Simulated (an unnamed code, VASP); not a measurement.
## Two plane-wave programs on SnTe

File POSCAR:

```
SnTe
1.0
    3.9047000000      0.0000000000      0.0000000000
    0.0000000000      3.9047000000      0.0000000000
    0.0000000000      0.0000000000      3.9047000000
Te Sn
1 1
Direct
    0.5000000000      0.5000000000      0.5000000000
    0.0000000000      0.0000000000      0.0000000000
```

File INCAR.step1:

```
SYSTEM = SnTe
ALGO = Normal
EDIFF = 1E-5
ENCUT = 600
GGA = PE
ISMEAR = -1
LASPH = .TRUE.
LCHARG = .FALSE.
LREAL = .FALSE.
LWAVE = .TRUE.
NBANDS = 17
NELM = 100
PREC = Accurate
SIGMA = 0.05
```

File INCAR.step2:

```
SYSTEM = SnTe
ALGO = Normal
EDIFF = 1E-7
EDIFFG = -0.01
ENCUT = 600
GGA = PE
HFSCREEN = 0.2079
IBRION = 2
ISIF = 3
ISMEAR = -1
ISTART = 1
LASPH = .TRUE.
LCHARG = .FALSE.
LHFCALC = .TRUE.
LREAL = .FALSE.
LWAVE = .FALSE.
NELM = 100
NSW = 60
PREC = Accurate
PRECFOCK = Normal
SIGMA = 0.05
```

File KPOINTS:

```
k-points
0
G
  4 4 4
  0 0 0
```

The input input.yaml:

```yaml
crystal:
  lattice:
    - [3.9047, 0.0, 0.0]
    - [0.0, 3.9047, 0.0]
    - [0.0, 0.0, 3.9047]
  atoms:
    - { symbol: Te, position: [0.5, 0.5, 0.5] }
    - { symbol: Sn, position: [0.0, 0.0, 0.0] }
hamiltonian:
  xc: hse06
  pseudopotentials: { kind: paw }
kpoints:
  mp_grid: { grid: [4, 4, 4] }
scf:
  occupations: { method: fermi_dirac, width: 0.05 }
output:
  forces: true
  stress: true
  eigenvalues: true
relax:
  f_tol: 0.01
  max_steps: 40
  cell: { stress_tol: 0.05 }
```

Alike in both runs: task relaxation of cell and atoms; functional HSE06; k mesh 4 × 4 × 4; occupations fermi-dirac, width 0.05 eV; no spin polarisation.

|  | VASP | unnamed code |
| --- | --- | --- |
| version | VASP 6.6.1 | unnamed code |
| potentials or method | VASP PAW PBE potentials, release 64 (Te, Sn_d) | unnamed-code PAW |
| plane-wave cutoff (eV) | 600 | 420 |
| valence electrons in the cell | 20 | 30 |

```tsv
	VASP	unnamed code	unnamed code less VASP
gap on the k mesh at the Fermi level, each at its own relaxed structure (eV)	none	none	-
relaxed volume (Å³/atom)	28.95	29.04	+0.091
relaxed length of the cell vector where the two differ most in proportion (Å)	3.869	3.873	+0.0040
```

A gap of «none» marks a metal or a gap that the smearing closes. VASP's potentials hold 20 valence electrons a cell and the unnamed code's 30, so a difference there can come from the potentials and not from the codes.

The k mesh is coarse, so the values compare programs but aren't converged. Neither program's run includes spin-orbit coupling. Noted on the unnamed code's run: the plane-wave basis is chosen anew once the cell has moved, so the energies of steps on either side of that aren't comparable.

Time and hardware:

- unnamed code: 106 s of wall time on 2 threads of an Intel Xeon Platinum 8259CL (Skylake/Cascade Lake), started by `dft run input.yaml --threads 2 --pin off --max-ram 5632MiB --backend cpu --events-out ev --progress --plain --runs-dir out`.

Each run was timed once on a shared host, so it is rough. The unnamed code's time covers its whole relaxation, of 5 steps. The unnamed code was a development build. These times show the scale of the cost.
